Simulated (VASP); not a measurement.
# Cu2O: single point with PBEsol

Cu2O:

```
Cu O
1.0
     4.26458    0.00000    0.00000
     0.00000    4.21180    0.00000
     0.00000    0.00000    4.21180
Cu O
4 2
Direct
  0.25000 0.25000 0.25000
  0.25000 0.75000 0.75000
  0.75000 0.75000 0.25000
  0.75000 0.25000 0.75000
  0.00000 0.00000 0.00000
  0.50000 0.50000 0.50000
```

This cell differs from its parent crystal: uniaxial strain along a: +1.0 %.

```
Program                : VASP 6.6.1
Task                   : single point
Functional             : PBEsol
Potentials or basis    : VASP PAW PBE potentials, release 64 (Cu, O)
Cutoff                 : 600 eV
k mesh                 : 8 × 8 × 8
Occupations            : gaussian, width 0.02 eV
Spin                   : no spin polarisation
Dipole correction      : no
Further INCAR settings : ALGO = Normal; EDIFF = 1e-06; NBANDS = 37
```

```yaml
Pressure: 0.1 GPa
Band_gap_on_the_k_mesh: 0.54 eV
```

Stress tensor (GPa, compression positive):
```
-0.01  0.00  0.00
 0.00  0.20  0.00
 0.00  0.00  0.20
```

Levels at points of the mesh, in eV from the valence-band top:
| k point | band 24 | band 25 | band 26 | band 27 | band 28 | band 29 | band 30 | band 31 | band 32 | band 33 |
| --- | --- | --- | --- | --- | --- | --- | --- | --- | --- | --- |
| (0.00, 0.00, 0.00) | -1.62 | -1.62 | -0.03 | 0.00 | 0.00 | 0.54 | 1.04 | 1.15 | 7.90 | 8.09 |
| (0.50, 0.00, 0.00) | -1.74 | -1.24 | -1.24 | -0.41 | -0.41 | 2.27 | 2.27 | 4.17 | 4.17 | 7.56 |
| (0.00, 0.50, 0.00) | -1.75 | -1.24 | -1.24 | -0.43 | -0.43 | 2.28 | 2.28 | 4.17 | 4.17 | 7.42 |
| (0.50, 0.50, 0.00) | -1.55 | -1.26 | -1.26 | -0.70 | -0.70 | 1.87 | 1.87 | 3.85 | 3.85 | 6.87 |
| (0.00, 0.50, 0.50) | -1.52 | -1.26 | -1.26 | -0.68 | -0.68 | 1.86 | 1.86 | 3.87 | 3.87 | 6.68 |
| (0.50, 0.50, 0.50) | -1.68 | -1.04 | -0.60 | -0.60 | -0.59 | 2.31 | 2.39 | 2.39 | 4.91 | 4.93 |

It took 6.2 min on 1 thread of Oxide Virtual Turin-like Processor, on a shared host, peak memory 0.3 GiB.

Caveat: the cell differs from its parent crystal (uniaxial strain along a: +1.0 %); semilocal functionals underestimate gaps, and a narrow one can read as zero; the PAW data sets were made with another functional, which shifts forces and pressure a little. A k mesh can miss the band edges.
